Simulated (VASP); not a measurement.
Set up this calculation in VASP 6.6.1, as the native input.

- Task: single point
- Functional: PBE
- Potentials or basis: VASP PAW PBE potentials, release 64 (Ga_d, Bi_d, O)
- Cutoff: 600 eV
- k mesh: 4 × 4 × 4
- Occupations: gaussian, width 0.2 eV
- Spin: no spin polarisation
- Dipole correction: no
- Further INCAR settings: ALGO = Normal; EDIFF = 1e-06; NBANDS = 40

The structure of GaBi2O3 lies in POSCAR:

```
GaBi2O3
1.0
    6.2896576918      0.0000000034      0.0000000000
   -3.1448288489      5.4470033405      0.0000000000
    0.0000000000      0.0000000000      3.2330468671
Ga Bi O
1 2 3
Direct
    0.0000000000      0.0000000000      0.0000000000
    0.3333333333      0.6666666667      0.0000000000
    0.6666666667      0.3333333333      0.0000000000
    0.5000000000      0.0000000000      0.5000000000
    0.5000000000      0.5000000000      0.5000000000
    0.0000000000      0.5000000000      0.5000000000
```

The cell was generated, and may not be a known phase.

These files were run (other wordings do the same):

INCAR

```
SYSTEM = GaBi2O3
ALGO     = Normal         ! electronic algorithm
EDIFF    = 1E-6           ! SCF threshold, eV
ENCUT    = 600            ! plane-wave cutoff, eV
GGA      = PE             ! functional
GGA_COMPAT= .False.      
ISIF     = 2              ! what is computed and relaxed
ISMEAR   = 0              ! smearing method
LASPH    = .True.         ! aspherical terms in the spheres
LCHARG   = .True.         ! write CHGCAR
LELF     = .True.         ! ELF
LREAL    = .False.        ! projectors in reciprocal space
LVHAR    = .True.       
LWAVE    = .False.        ! write WAVECAR
NBANDS   = 40             ! bands
NELM     = 120            ! most SCF steps
PREC     = Accurate       ! precision mode
SIGMA    = 0.2            ! smearing width, eV
```

KPOINTS

```
k-points
0
Gamma
  4 4 4
  0 0 0
```

Potentials or basis: VASP PAW PBE potentials, release 64 (Ga_d, Bi_d, O).

Launch:

```sh
$ cat potpaw_PBE.64/Ga_d/POTCAR potpaw_PBE.64/Bi_d/POTCAR potpaw_PBE.64/O/POTCAR > POTCAR
$ mpirun -np 1 vasp_std > vasp.out
```

Results of the run:

```json
{"Pressure": "0.4 GPa", "Band gap on the k mesh": "zero (an odd number of electrons rules out a gap without spin polarisation)"}
```

Caveat: the k points lie up to 0.49 Å⁻¹ apart, too coarse for converged energies and pressures of a metal; spin-orbit coupling is left out, which moves the levels of the heavy elements; an odd number of electrons without spin polarisation forces a metal; a magnetic or distorted state may lie lower.

Run time: 57 s on 1 thread of Intel Xeon 8481C (shared host), peak memory 0.28 GiB.
